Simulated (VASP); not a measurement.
## AlO2: single point with PBEsol

AlO2:

```xyz
6
Lattice="1.4566 -4.9248 0.0000 1.4566 4.9248 0.0000 0.0000 0.0000 3.5919" Properties=species:S:1:pos:R:3 pbc="T T T"
Al    1.4566   -1.5928    2.6939
Al    1.4566    1.5928    0.8980
O     1.4566    4.6457    2.6939
O     1.4566   -4.6457    0.8980
O     1.4566    2.0183    2.6939
O     1.4566   -2.0183    0.8980
```

* Program: VASP 6.6.1
* Task: single point
* Functional: PBEsol
* Potentials or basis: VASP PAW PBE potentials, release 64 (Al, O)
* Cutoff: 520 eV
* k mesh: 9 × 9 × 7
* Occupations: fermi-dirac, width 0.05 eV
* Spin: no spin polarisation

```json
{"Pressure": "0.1 GPa", "Largest force": "0.018 eV/Å", "Band gap on the k mesh": "0.98 eV (least direct gap 1.05 eV)"}
```

Forces on the atoms (eV/Å):
```
Al   0.000  0.018  0.000
Al   0.000 -0.018  0.000
O    0.000  0.006  0.000
O    0.000 -0.006  0.000
O    0.000 -0.003  0.000
O    0.000  0.003  0.000
```

Stress tensor (GPa, compression positive):
```
 0.13  0.00  0.00
 0.00 -0.09  0.00
 0.00  0.00  0.13
```

Levels at points of the mesh, in eV from the valence-band top:
```csv
k point,band 13,band 14,band 15,band 16,band 17,band 18
"(0.00, 0.00, 0.00)",-0.69,-0.66,-0.23,2.56,5.63,8.87
```

Wall time 64 s on 1 thread of Intel(R) Xeon(R) 6975P-C (Granite Rapids) (shared host), peak memory 0.25 GiB.

Caveat: the PAW data sets were made with another functional, which shifts forces and pressure a little. A k mesh can miss the band edges.
